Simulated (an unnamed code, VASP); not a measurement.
**AsP in VASP and in the unnamed code**

```
P As
1.0
     3.25700    0.00000    0.00000
    -1.62850    2.82064    0.00000
     0.00000    0.00000   28.00000
P As
1 1
Direct
  0.33333 0.66667 0.53546
  0.66667 0.33333 0.46454
```

Alike in both runs: task single point; functional PBE; dispersion D3(BJ); k mesh 9 × 9 × 1; occupations gaussian, width 0.02 eV; no spin polarisation.

|  | VASP | unnamed code |
| --- | --- | --- |
| version | VASP 6.6.1 | unnamed code |
| potentials or method | VASP PAW PBE potentials, release 64 (P, As), cutoff 400 eV | scalar-relativistic, plane waves, PAW |
| valence electrons in the cell | 10 | 20 |

The unnamed code gave:

* gap on the k mesh at the Fermi level (eV): none
* rms of the force components (eV/Å): 1.356
* work function, face that differs most (eV): 4.68

Question: Which values does VASP return?

Answer: gap on the k mesh at the Fermi level (eV): none; rms of the force components (eV/Å): 1.358; work function, face that differs most (eV): 4.68.

Atom by atom the forces differ by 0.002 eV/Å (rms over components). A gap of «none» marks a metal or a gap that the smearing closes. VASP's potentials hold 10 valence electrons a cell and the unnamed code's 20, so a difference there can come from the potentials and not from the codes.

Time and hardware:

- unnamed code: 3 s of wall time on 1 thread of an Intel Xeon Platinum 8559C (Emerald Rapids), started by `dft run input.yaml --threads 1 --pin off --max-ram 3072MiB --backend cpu --events-out ev --progress --plain --runs-dir out`.

Each run was timed once on a shared host, so it is rough. A time includes anything else that the run computed. The unnamed code was a development build. These times show the scale of the cost.
